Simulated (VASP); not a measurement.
A run of VASP 6.6.1 is set up as follows.

INCAR

```
SYSTEM = Zr3S
ALGO = Normal ; EDIFF = 1E-6
ENCUT = 520 ; GGA = PE
ISIF = 2 ; ISMEAR = 0
LASPH = .TRUE. ; LCHARG = .FALSE.
LREAL = .FALSE. ; LWAVE = .FALSE.
NBANDS = 52 ; NELM = 80
PREC = Accurate ; SIGMA = 0.1
```

File KPOINTS:

```
k-points
0
G
  6 6 4
  0 0 0
```

Contents of POSCAR:

```
Zr3S
1.0
    5.9163804808      0.0000000000      0.0000000000
   -2.9581902404      5.1237357948      0.0000000000
    0.0000000000      0.0000000000      5.7437332224
Zr S
6 2
Direct
    0.0000000000      0.6809233946      0.5000000000
    0.0000000000      0.3190766054      0.0000000000
    0.6809233946      0.6809233946      0.0000000000
    0.6809233946      0.0000000000      0.5000000000
    0.3190766054      0.3190766054      0.5000000000
    0.3190766054      0.0000000000      0.0000000000
    0.6666666667      0.3333333333      0.7500000000
    0.3333333333      0.6666666667      0.2500000000
```

Potentials or basis: VASP PAW PBE potentials, release 64 (Zr_sv, S).

Launch:

```sh
$ cat potpaw_PBE.64/Zr_sv/POTCAR potpaw_PBE.64/S/POTCAR > POTCAR
$ mpirun -np 1 vasp_std > vasp.out
```

(1) Predict the pressure.

(2) What does it give for the band gap on the k mesh?

Results:

(1) 0.1 GPa.

(2) zero (bands 42 and 43 overlap by 0.04 eV).

The PBE single point behind this (8 atoms in its input) took 98 s of wall time on one MPI rank of Intel Xeon 6975P-C (Granite Rapids). The host was shared with other jobs, which can slow a run.
